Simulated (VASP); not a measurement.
# RhAu (Fm-3m) in VASP: single point with PBE

Aim: the single point of RhAu with PBE.

Everything below comes from runs of VASP 6.6.1. Logs are shortened: lines on timing, memory, paths and dates and some standing lists are left out, and cuts for length are marked.

### Step 1. The cell of the first run

It takes space group Fm-3m (No. 225, cubic). The conventional cell has a = 5.017 Å, b = 5.017 Å, c = 5.017 Å, α = 90.00°, β = 90.00°, γ = 90.00°. Within 3.3 Å of Au (site symmetry m-3m) lie 6 Rh at 2.51 Å. Rh (site symmetry m-3m) has 6 Au at 2.51 Å within 3.3 Å.

### Step 2. Single point, PBE

INCAR reads:

```
SYSTEM = RhAu
PREC     = Accurate       ! precision mode
ENCUT    = 500            ! plane-wave cutoff, eV
EDIFF    = 1E-6           ! SCF threshold, eV
ISMEAR   = -1             ! smearing method
SIGMA    = 0.1            ! smearing width, eV
LREAL    = .FALSE.        ! projectors in reciprocal space
LASPH    = .TRUE.         ! aspherical terms in the spheres
NELM     = 120            ! most SCF steps
ALGO     = Normal         ! electronic algorithm
ISIF     = 2              ! what is computed and relaxed
LWAVE    = .FALSE.        ! write WAVECAR
LCHARG   = .FALSE.        ! write CHGCAR
GGA      = PE             ! functional
NBANDS   = 20             ! bands
GGA_COMPAT= .FALSE.
```

KPOINTS reads:

```
regular mesh
0
G
  12 12 12
  0 0 0
```

POSCAR reads:

```
RhAu
1.0
    0.0000000000      2.5083500000      2.5083500000
    2.5083500000      0.0000000000      2.5083500000
    2.5083500000      2.5083500000      0.0000000000
Au Rh
1 1
Direct
    0.0000000000      0.0000000000      0.0000000000
    0.5000000000      0.5000000000      0.5000000000
```

Potentials or basis: VASP PAW PBE potentials, release 64 (Au, Rh_pv).

On the command line:

```
> cat potpaw_PBE.64/Au/POTCAR potpaw_PBE.64/Rh_pv/POTCAR > POTCAR
> mpirun -np 1 vasp_std > vasp.out
```

OUTCAR:

```text
SYSTEM = RhAu
   PREC = Accurate
   ENCUT = 500
   EDIFF = 1E-6
   ISMEAR = -1
   LREAL = .FALSE.
   LASPH = .TRUE.
   NELM = 120
   ISIF = 2
   GGA = PE

 ion  position               nearest neighbor table
   1  0.000  0.000  0.000-   2 2.51   2 2.51   2 2.51   2 2.51   2 2.51   2 2.51
   2  0.500  0.500  0.500-   1 2.51   1 2.51   1 2.51   1 2.51   1 2.51   1 2.51

  LATTYP: Found a face centered cubic cell.
 ALAT       =     5.0167000000

  Lattice vectors:

 A1 = (   0.0000000000,   2.5083500000,   2.5083500000)
 A2 = (   2.5083500000,   0.0000000000,   2.5083500000)
 A3 = (   2.5083500000,   2.5083500000,   0.0000000000)

Analysis of symmetry for initial positions (statically):
=====================================================================
 Subroutine PRICEL returns:
 Original cell was already a primitive cell.

 Routine SETGRP: Setting up the symmetry group for a
 face centered cubic supercell.

 Subroutine GETGRP returns: Found 48 space group operations
 (whereof 48 operations were pure point group operations)
 out of a pool of 48 trial point group operations.

The static configuration has the point symmetry O_h .

Analysis of symmetry for dynamics (positions and initial velocities):
=====================================================================
 Subroutine PRICEL returns:
 Original cell was already a primitive cell.

 Routine SETGRP: Setting up the symmetry group for a
 face centered cubic supercell.

 Subroutine GETGRP returns: Found 48 space group operations
 (whereof 48 operations were pure point group operations)
 out of a pool of 48 trial point group operations.

The dynamic configuration has the point symmetry O_h .

 Subroutine INISYM returns: Found 48 space group operations
 (whereof 48 operations are pure point group operations),
 and found     1 'primitive' translations

----------------------------------------------------------------------------------------

                                     Primitive cell

  volume of cell :      31.5642

  direct lattice vectors                    reciprocal lattice vectors
     0.000000000  2.508350000  2.508350000    -0.199334224  0.199334224  0.199334224
     2.508350000  0.000000000  2.508350000     0.199334224 -0.199334224  0.199334224
     2.508350000  2.508350000  0.000000000     0.199334224  0.199334224 -0.199334224

  length of vectors
[... 77 lines left out ...]
   LNONCOLLINEAR =      F non collinear calculations
   LSORBIT =      F    spin-orbit coupling
   LASPH  =      T    aspherical Exc in radial PAW
   ENCUT  =  500.0 eV  36.75 Ry    6.06 a.u.   6.47  6.47  6.47*2*pi/ulx,y,z
   NELM   =    120;   NELMIN=  2; NELMDL= -5     # of ELM steps
   EDIFF  = 0.1E-05   stopping-criterion for ELM
   LREAL  =      F    real-space projection
   EDIFFG = 0.1E-04   stopping-criterion for IOM
   NSW    =      0    number of steps for IOM
   IBRION =     -1    ionic relax: 0-MD 1-quasi-New 2-CG
   NFREE  =      0    steps in history (QN), initial steepest desc. (CG)
   ISIF   =      2    stress and relaxation
   ISYM   =      2    0-nonsym 1-usesym 2-fastsym
   POTIM  = 0.5000    time-step for ionic-motion
   TEBEG  =    0.0;   TEEND  =   0.0 temperature during run
   PSTRESS=    0.0 pullay stress
   NELECT =      26.0000    total number of electrons
   NUPDOWN=      -1.0000    fix difference up-down
   EMIN   =  10.00;   EMAX   =-10.00  energy-range for DOS
   EFERMI =   0.00;   METHOD = LEGACY
   ISMEAR =    -1;   SIGMA  =   0.10  broadening in eV -4-tet -1-fermi 0-gaus
   EFERMI_NEDOS =   21; number of points for ismear=-14 and -15
   IALGO  =     38    algorithm
   IMIX   =      4    mixing-type and parameters
     AMIX     =   0.40;   BMIX     =  1.00
     AMIX_MAG =   1.60;   BMIX_MAG =  1.00
  volume/ion in A,a.u.               =      15.78       106.50
  Fermi-wavevector in a.u.,A,eV,Ry     =   1.534621  2.900013 32.042560  2.355062
  Thomas-Fermi vector in A             =   2.641523
   LORBIT       =      0    0 simple, 1 ext, 2 COOP (PROOUT), +10 PAW based schemes
   GGA     = PE    functional components
   LHFCALC =     F    Hartree Fock is set to
   AEXX    =    0.0000 exact exchange contribution
   IVDW    =     0    specifies the selected vdW correction
   LEPSILON=     F    determine dielectric tensor
   LRPA    =     F    only Hartree local field effects (RPA)
 non-spin polarized calculation
  energy-cutoff  :      500.00
  volume of cell :       31.56
 maximum number of plane-waves:       821
 NGX is ok and might be reduce to    28

 number of electron      26.0000003 magnetization

 Free energy of the ion-electron system (eV)
  ---------------------------------------------------
  ext. energy  EPLUGINS =         0.00000000
  ---------------------------------------------------
  free energy    TOTEN  =        -8.57618309 eV

  energy without entropy =       -8.48343996  energy(sigma->0) =       -8.52981152

 E-fermi :   9.8924     XC(G=0): -13.0240

 val. band max:        9.8806879604   @ k =  -0.3333   0.2500   0.0833
 cond. band min:       9.9132522044   @ k =   0.0833   0.0833   0.0000
 fundamental gap:      0.0325642440
 Fermi energy:         9.8923689665

 k-point     1 :       0.0000    0.0000    0.0000
  band No.  band energies     occupation
      1     -35.9274      2.00000
      2     -35.9274      2.00000
      3     -35.9274      2.00000
      4       1.3471      2.00000
      5       3.2516      2.00000
      6       3.2516      2.00000
[... 541 lines left out ...]
     19      25.6473      0.00000
     20      27.1558      0.00000

 [... further k-points ...]

------------------------ aborting loop because EDIFF is reached ----------------------------------------

  FORCE on cell =-STRESS in cart. coord.  units (eV):
  Direction    XX          YY          ZZ          XY          YZ          ZX
  --------------------------------------------------------------------------------------
  -------------------------------------------------------------------------------------
  Total        6.5835863      6.5835863      6.5835863      0.0000000      0.0000000     -0.0000000
  in kB      334.1786609    334.1786609    334.1786609      0.0000000      0.0000000     -0.0000000
  external PRESSURE =     334.1786609 kB  Pullay stress =       0.0000000 kB

 VOLUME and BASIS-vectors are now :
 -----------------------------------------------------------------------------
  energy-cutoff  :      500.00
  volume of cell :       31.56
      direct lattice vectors                 reciprocal lattice vectors
     0.000000000  2.508350000  2.508350000    -0.199334224  0.199334224  0.199334224
     2.508350000  0.000000000  2.508350000     0.199334224 -0.199334224  0.199334224
     2.508350000  2.508350000  0.000000000     0.199334224  0.199334224 -0.199334224

 POSITION                                       TOTAL-FORCE (eV/Angst)
 -----------------------------------------------------------------------------------
      0.00000      0.00000      0.00000        -0.000000      0.000000      0.000000
      2.50835      2.50835      2.50835         0.000000     -0.000000     -0.000000
 -----------------------------------------------------------------------------------
    total drift:                                0.000000      0.000000      0.000000

  FREE ENERGIE OF THE ION-ELECTRON SYSTEM (eV)
  ---------------------------------------------------
  free  energy   TOTEN  =        -8.5761830863 eV

  energy  without entropy=       -8.4834399601  energy(sigma->0) =       -8.52981152
```

Run time: 51 s. Hardware: 1 thread of Intel Xeon (Emerald Rapids), shared host; peak memory 0.19 GiB.

What came out:

| Property | Result |
| --- | --- |
| Free energy | -8.5762 eV |
| Pressure | 33.4 GPa |
| Band gap on the k mesh | zero (bands 13 and 14 overlap by 3.13 eV) |

Levels at points of the mesh, in eV from the Fermi level:
```csv
k point,band 10,band 11,band 12,band 13,band 14,band 15,band 16,band 17
"(0.00, 0.00, 0.00)",0.19,0.19,0.19,1.95,1.95,9.96,11.24,11.24
"(0.50, 0.00, 0.00)",-2.59,-2.59,-1.72,-1.18,-1.18,0.96,13.16,13.71
"(0.50, 0.50, 0.00)",-0.78,-0.78,-0.69,0.33,1.82,4.93,4.93,5.14
```

Caveat: the cell stands under pressure; spin-orbit coupling is left out, which moves the levels of the heavy elements.

The gap in the log of VASP goes by the Fermi energy; the results here count the filled bands.